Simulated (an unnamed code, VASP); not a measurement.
# BP: VASP beside the unnamed code

```
B P
1.0
    -0.08741    2.29432    2.29432
     2.29432   -0.08741    2.29432
     2.29432    2.29432   -0.08741
B P
1 1
Direct
  0.99886 0.99886 0.99886
  0.25114 0.25114 0.25114
```

Change from the starting cell: epitaxial_111 strain +5.0%.

Alike in both runs: task single point; functional r2SCAN; k mesh 10 × 10 × 10; no spin polarisation.

```csv
,VASP,unnamed code
version,VASP 6.6.1,unnamed code
potentials or method,"VASP PAW PBE potentials, release 64 (B, P)","plane waves, PAW"
plane-wave cutoff (eV),520,500
occupations,"gaussian, width 0.01 eV",fixed
valence electrons in the cell,8,8
```

The unnamed code gave:

| Property | Result |
| --- | --- |
| gap on the k mesh at the Fermi level (eV) | 1.25 |
| pressure (GPa) | -12.4 |
| traceless stress, the component that is largest in VASP (GPa) | 6.20 |

**Question.** Which values does VASP return?

**Answer.** gap on the k mesh at the Fermi level (eV): 1.27; pressure (GPa): -12.8; traceless stress, the component that is largest in VASP (GPa): 6.21.

VASP's potentials were made for PBE, not for r2SCAN.

Run times:

- unnamed code: 3.5 s of wall time on 2 threads (processor not recorded), started by `dft run input.yaml --threads 2 --pin off --max-ram 2211MiB --backend cpu --events-out ev --progress --plain --runs-dir out`.

Each run was timed once on a host shared with other jobs, which can slow it. A time includes anything else that the run computed. The unnamed code was a development build.
